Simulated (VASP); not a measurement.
Si4Cl: relaxation of cell and atoms with PBE

Crystal: Si4Cl.

```xyz
5
Lattice="-2.2349 2.2349 4.3028 2.2349 -2.2349 4.3028 2.2349 2.2349 -4.3028" Properties=species:S:1:pos:R:3 pbc="T T T"
Si    2.2349    0.0000    3.3530
Si    2.2349    0.0000    0.9498
Si    0.0000    2.2349    0.9498
Si    0.0000    2.2349    3.3530
Cl    0.0000    0.0000    4.3028
```

The cell was generated, and may not be a known phase.

* Program: VASP 6.6.1
* Task: relaxation of cell and atoms
* Functional: PBE
* Potentials or basis: VASP PAW PBE potentials, release 64 (Si, Cl)
* Cutoff: 500 eV
* k mesh: 5 × 5 × 5
* Occupations: gaussian, width 0.2 eV
* Spin: no spin polarisation
* Dipole correction: no
* Further INCAR settings: ALGO = Normal; EDIFF = 1e-07; IBRION = 2; EDIFFG = -0.08; NSW = 36; ISIF = 3

```json
{"Relaxed volume": "21.94 Å³/atom", "Relaxed cell": "a = 5.906 Å, b = 5.906 Å, c = 5.906 Å, α = 132.55°, β = 132.55°, γ = 69.37°", "Space group after relaxing (to 0.1 Å)": "I4/mmm (No. 139)", "Energy gained by relaxing": "892.2 meV/atom", "Ionic steps": "13", "Pressure after relaxing": "0.1 GPa", "Largest force after relaxing": "0.048 eV/Å", "Band gap on the k mesh": "zero (an odd number of electrons rules out a gap without spin polarisation)"}
```

Forces on the atoms (eV/Å):
```
Si   0.000  0.000 -0.048
Si   0.000  0.000  0.048
Si   0.000  0.000  0.048
Si   0.000  0.000 -0.048
Cl   0.000  0.000  0.000
```

Stress tensor (GPa, compression positive):
```
 0.17  0.00  0.00
 0.00  0.17  0.00
 0.00  0.00 -0.07
```

The path:
```
step  energy change (eV)  largest force (eV/Å)  pressure (GPa)  volume (Å³)
   1              0.0000               10.1800           32.46        85.96
   2             -1.7174                6.4657            5.81       134.13
   3             -2.3155                5.1763            4.59       128.57
   4             -2.6755                4.4202            3.90       124.57
   5             -3.8738                2.5287            4.93       104.46
   6             -4.0336                1.1588            8.96        95.01
   7             -4.0405                2.0199            6.72        99.25
   8             -4.0593                1.8219            7.28        98.03
   9             -4.3408                0.1158           -1.96       111.16
  10             -4.4047                0.2218            0.28       106.36
  11             -4.4289                0.1553            0.32       106.85
  12             -4.4562                0.0780            0.63       107.99
  13             -4.4608                0.0476            0.09       109.71
```

Final structure:
```
Si Cl
1.0
    -2.37643    2.37643    4.85659
     2.37643   -2.37643    4.85659
     2.37643    2.37643   -4.85659
Si Cl
4 1
Direct
  0.37156 0.87157 0.50000
  0.12843 0.62844 0.50000
  0.62844 0.12843 0.50000
  0.87157 0.37156 0.50000
  0.50000 0.50000 0.00000
```

Levels at points of the mesh, in eV from the Fermi level:
| k point | band 9 | band 10 | band 11 | band 12 | band 13 | band 14 |
| --- | --- | --- | --- | --- | --- | --- |
| (0.00, 0.00, 0.00) | -2.19 | -2.02 | -2.02 | 0.42 | 0.42 | 3.45 |

Run time: 5.7 min on 1 thread of Intel(R) Xeon(R) Processor (Emerald Rapids) (shared host), peak memory 0.24 GiB.

Caveat: the volume moved by over 15 % at a fixed basis, so the end points are rough; an odd number of electrons without spin polarisation forces a metal; a magnetic or distorted state may lie lower; the relaxation stopped at a loose force limit of 0.08 eV/Å, so its end isn't a converged minimum.
